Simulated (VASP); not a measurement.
Se: single point with r2SCAN

Crystal: Se.

```
Se
1.0
     4.52571    0.00000    0.00000
    -2.26285    3.91938    0.00000
     0.00000    0.00000    4.98403
Se
3
Direct
  0.21628 0.00000 0.33333
  0.00000 0.21628 0.66667
  0.78372 0.78372 0.00000
```

This cell differs from its parent crystal: in-plane strain +0.005, then relaxed in part.

```
Program             : VASP 6.6.1
Task                : single point
Functional          : r2SCAN
Potentials or basis : VASP PAW PBE potentials, release 64 (Se)
Cutoff              : 550 eV
k mesh              : 6 × 6 × 4
Occupations         : gaussian, width 0.01 eV
Spin                : no spin polarisation
```

* Pressure: -0.1 GPa
* Band gap on the k mesh: 1.35 eV (least direct gap 1.62 eV)

Levels at points of the mesh, in eV from the valence-band top:
| k point | band 5 | band 6 | band 7 | band 8 | band 9 | band 10 | band 11 | band 12 | band 13 | band 14 |
| --- | --- | --- | --- | --- | --- | --- | --- | --- | --- | --- |
| (0.00, 0.00, 0.00) | -3.99 | -3.65 | -2.07 | -2.07 | -0.39 | 2.28 | 2.28 | 2.59 | 6.43 | 7.04 |
| (0.50, 0.00, 0.00) | -4.66 | -3.27 | -2.71 | -1.87 | -0.95 | 2.33 | 2.78 | 4.21 | 6.08 | 7.93 |
| (0.00, 0.00, 0.50) | -3.49 | -3.49 | -1.44 | -1.44 | -1.05 | 1.57 | 1.66 | 1.66 | 7.03 | 7.98 |
| (0.50, 0.00, 0.50) | -4.42 | -4.21 | -1.63 | -1.20 | 0.00 | 1.83 | 2.89 | 3.30 | 6.73 | 8.49 |

It took 100 s on 1 thread of Intel Xeon 8481C, with other jobs on the host, peak memory 0.23 GiB.

Caveat: the cell differs from its parent crystal (in-plane strain +0.005, then relaxed in part); the PAW data sets were made with another functional, which shifts forces and pressure a little. A k mesh can miss the band edges.
